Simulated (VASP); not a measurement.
## WS2: single point with PBE

WS2, a slab with vacuum:

```
CELL_PARAMETERS angstrom
3.18031 0.00000 0.00000
-1.59016 2.75423 0.00000
0.00000 0.00000 30.83257
ATOMIC_POSITIONS crystal
W 0.33333 0.66667 0.29190
S 0.66667 0.33333 0.34248
S 0.66667 0.33333 0.24132
```

```
Program             : VASP 6.6.1
Task                : single point
Functional          : PBE
Potentials or basis : VASP PAW PBE potentials, release 64 (W_sv, S)
Cutoff              : 520 eV
k mesh              : 6 × 6 × 1
Occupations         : gaussian, width 0.01 eV
Spin                : non-collinear spin, zero start, spin-orbit coupling
Starting moments    : [[0.0, 0.0, 0.0], [0.0, 0.0, 0.0], [0.0, 0.0, 0.0]] μB
```

```
Largest force                                         : 0.312 eV/Å
Net moment                                            : 0.00 μB per cell
Valence electrons inside the program's atomic spheres : W 12.04; S 3.72
```

Forces on the atoms (eV/Å):
```
W    0.000  0.000  0.000
S    0.000  0.000  0.312
S    0.000  0.000 -0.312
```

Moments on the atoms (μB; x, y, z):
```
W   0.00 0.00 0.00
S   0.00 0.00 0.00
S   0.00 0.00 0.00
```

It took 9.1 min on 1 thread of Intel(R) Xeon(R) Platinum 8488C (Sapphire Rapids), on a shared host, peak memory 0.91 GiB.

Caveat: the k points lie up to 0.38 Å⁻¹ apart.
